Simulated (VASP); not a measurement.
Input of a VASP 6.6.1 run:

File INCAR:

```
SYSTEM = AlN
PREC = Accurate
ENCUT = 600
EDIFF = 1E-8
ISMEAR = 0
SIGMA = 0.01
LREAL = .False.
LASPH = .True.
NELM = 80
ALGO = Normal
ISIF = 3
LWAVE = .False.
LCHARG = .False.
GGA = CA
IBRION = 6
NFREE = 2
POTIM = 0.015
NSW = 1
```

The input KPOINTS:

```
Automatic mesh
0
Gamma
  10 10 10
  0 0 0
```

Contents of POSCAR:

```
AlN
1.0
    0.0000000000      2.1485821570      2.1485821570
    2.1485821570      0.0000000000      2.1485821570
    2.1485821570      2.1485821570      0.0000000000
Al N
1 1
Direct
    0.0000000000      0.0000000000      0.0000000000
    0.2500000000      0.2500000000      0.2500000000
```

Potentials or basis: VASP PAW LDA potentials, release 64 (Al, N).

The run is started by

```console
$ cat potpaw_LDA.64/Al/POTCAR potpaw_LDA.64/N/POTCAR > POTCAR
$ mpirun -np 1 vasp_std > vasp.out
```

Question: What does it give for the elastic constants C11, C12, C44?

Answer: 326, 197, 194 GPa.

Question: Estimate the Voigt bulk modulus.

Answer: 240 GPa.

Question: Estimate the highest phonon frequency at Γ, LO-TO splitting left out.

Answer: 701 cm⁻¹.

Clamped-ion elastic tensor (GPa):
```
326 197 197   0   0   0
197 326 197   0   0   0
197 197 326   0   0   0
  0   0   0 258   0   0
  0   0   0   0 258   0
  0   0   0   0   0 258
```

Pressure term: the cell is under a pressure of 7.7 GPa, the mean of the first three numbers on OUTCAR's first "in kB" line. By convention, VASP's IBRION = 6 tables give the curvature of the energy in logarithmic strain, while the moduli and stability follow from the slopes of stress against strain. In a stressed cell the two differ by the pressure in the nine constants of the upper-left block (C11, C12, …, C33). So 7.7 GPa was added to those nine, and the others, such as C44, are unchanged. That makes C11 326 GPa in place of 318, and the Voigt bulk modulus 240 GPa in place of 233.

Caveat: the cell is under stress, which shifts elastic constants.

Time and hardware: the LDA elastic-constant run behind this (2 atoms in its input) took 9.9 min (wall time) on one MPI rank of Intel Xeon 8259CL. The host was shared with other jobs.
